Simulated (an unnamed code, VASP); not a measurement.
**Two plane-wave programs on Bi**

File INCAR:

```
ALGO = Normal
EDIFF = 1E-6
EDIFFG = -0.04
ENCUT = 600
GGA = PS
IBRION = 2
ISIF = 3
ISMEAR = 0
LASPH = T
LCHARG = F
LREAL = F
LWAVE = F
NELM = 80
NSW = 90
PREC = Accurate
SIGMA = 0.1
```

The input KPOINTS:

```
k-points
0
Gamma
  4 4 2
```

Contents of POSCAR:

```
Bi
1.0
    3.4319261452     -2.2682406431      0.0000000000
    3.4319261452      2.2682406431      0.0000000000
    0.0000000000      0.0000000000      9.2527188696
Bi
4
Direct
    0.8500000000      0.1500000000      0.1170000000
    0.6500000000      0.3500000000      0.6170000000
    0.1500000000      0.8500000000      0.8830000000
    0.3500000000      0.6500000000      0.3830000000
```

Input for the unnamed code:

```yaml
crystal:
  lattice:
    - [3.4319261452, -2.2682406431, 0.0]
    - [3.4319261452, 2.2682406431, 0.0]
    - [0.0, 0.0, 9.2527188696]
  atoms:
    - { symbol: Bi, position: [0.85, 0.15, 0.117] }
    - { symbol: Bi, position: [0.65, 0.35, 0.617] }
    - { symbol: Bi, position: [0.15, 0.85, 0.883] }
    - { symbol: Bi, position: [0.35, 0.65, 0.383] }
basis:
  ecutwfc: 420
kpoints:
  mp_grid: { grid: [4, 4, 2] }
hamiltonian:
  xc: pbesol
scf:
  occupations: { method: gaussian, width: 0.1 }
  lower_state_search: "off"
output:
  forces: true
  stress: true
  eigenvalues: true
relax:
  adjacent_minimum: "off"
  f_tol: 0.04
  max_steps: 70
  cell: { stress_tol: 0.4 }
```

Alike in both runs: task relaxation of cell and atoms; functional PBEsol; k mesh 4 × 4 × 2; occupations gaussian, width 0.1 eV; no spin polarisation.

|  | VASP | unnamed code |
| --- | --- | --- |
| version | VASP 6.6.1 | unnamed code |
| potentials or method | VASP PAW PBE potentials, release 64 (Bi_d), cutoff 600 eV | scalar-relativistic, plane waves, PAW |
| valence electrons in the cell | 60 | 60 |

The unnamed code gave:

| Property | Result |
| --- | --- |
| gap on the k mesh at the Fermi level, each at its own relaxed structure (eV) | none |
| relaxed volume (Å³/atom) | 30.12 |
| relaxed length of the cell vector where the two differ most in proportion (Å) | 3.552 |

Question: Which values does VASP return?

Answer: gap on the k mesh at the Fermi level, each at its own relaxed structure (eV): none; relaxed volume (Å³/atom): 30.23; relaxed length of the cell vector where the two differ most in proportion (Å): 3.557.

VASP's potentials were made for PBE, not for PBEsol. A gap of «none» marks a metal or a gap that the smearing closes.

The k mesh is coarse, so the values compare programs but aren't converged. Spin-orbit coupling is off throughout. Noted on VASP's run: the volume moved by over 15 %.
